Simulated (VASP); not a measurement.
A run of VASP 6.6.1 is set up as follows.

The input INCAR:

```
SYSTEM = SiGe
PREC = Accurate
ENCUT = 410
EDIFF = 1E-6
ISMEAR = 0
SIGMA = 0.1
LREAL = .False.
LASPH = .True.
NELM = 120
ALGO = Normal
ISIF = 2
LWAVE = .False.
LCHARG = .True.
LDIPOL = .True.
IDIPOL = 3
DIPOL = 0.5 0.5 0.500
LELF = .True.
LVHAR = .True.
LVACPOTAV = .True.
NBANDS = 16
GGA_COMPAT = .False.
NELMDL = -8
```

Contents of KPOINTS:

```
regular mesh
0
Gamma
  12 12 1
  0 0 0
```

POSCAR

```
SiGe
1.0
    3.8810000000      0.0000000000      0.0000000000
   -1.9405000000      3.3610445921      0.0000000000
    0.0000000000      0.0000000000     28.0000000000
Si Ge
1 1
Direct
    0.3333333333      0.6666666667      0.5000000000
    0.6666666667      0.3333333333      0.5000000000
```

Potentials or basis: VASP PAW LDA potentials, release 64 (Si, Ge_d).

Command:

```sh
$ cat potpaw_LDA.64/Si/POTCAR potpaw_LDA.64/Ge_d/POTCAR > POTCAR
$ mpirun -np 1 vasp_std > vasp.out
```

(1) Predict the band gap on the k mesh.

Results:

(1) 0.05 eV.

Caveat: semilocal functionals underestimate gaps, and a narrow one can read as zero.

Timing: the LDA single point behind this (2 atoms in its input) took 3 min (wall time) on one MPI rank of Intel Xeon 8481C. The host was shared with other jobs, which can slow a run.
